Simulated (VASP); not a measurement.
Input of a VASP 6.6.1 run:

The input INCAR:

```
SYSTEM = CuTe
ALGO = Normal
EDIFF = 1E-6
ENCUT = 600
GGA = CA
GGA_COMPAT = .FALSE.
ISIF = 2
ISMEAR = 0
ISPIN = 2
LASPH = .TRUE.
LCHARG = .FALSE.
LDAU = .TRUE.
LDAUJ = 0 0
LDAUL = 2 -1
LDAUPRINT = 1
LDAUTYPE = 2
LDAUU = 4 0
LMAXMIX = 4
LORBIT = 11
LREAL = .FALSE.
LWAVE = .FALSE.
MAGMOM = 1 0
NBANDS = 20
NELM = 200
PREC = Accurate
SIGMA = 0.05
```

File KPOINTS:

```
k-points
0
G
  6 6 5
  0 0 0
```

Contents of POSCAR:

```
CuTe
1.0
    3.8616632900      0.0000000000      0.0000000000
   -1.9308316500      3.3442985100      0.0000000000
    0.0000000000      0.0000000000      3.7687920500
Cu Te
1 1
Direct
    0.0000000000      0.0000000000      0.0000000000
    0.6666666667      0.3333333333      0.5000000000
```

Potentials or basis: VASP PAW LDA potentials, release 64 (Cu, Te).

The run is started by

```console
$ cat potpaw_LDA.64/Cu/POTCAR potpaw_LDA.64/Te/POTCAR > POTCAR
$ mpirun -np 1 vasp_std > vasp.out
```

Task: Estimate the net moment.

Result: 0.00 μB per cell.

Task: What does it give for the pressure?

Result: -10.4 GPa.

Eigenvalues of the final occupation matrices:
| site | spin | trace | eigenvalues |
| --- | --- | --- | --- |
| site 1 d | 1 | 4.71 | 0.93 0.93 0.95 0.95 0.95 |
| site 1 d | 2 | 4.71 | 0.93 0.93 0.95 0.95 0.95 |

Caveat: the stress differs along the axes, from -14 to -9 GPa; spin-orbit coupling is left out, which moves the levels of the heavy elements; the U is typed as a test and isn't derived for this compound.

Timing: the LDA+U single point behind this (2 atoms in its input) took 64 s (wall time) on one MPI rank of Intel Xeon 8481C. The host was shared with other jobs, which can slow a run.
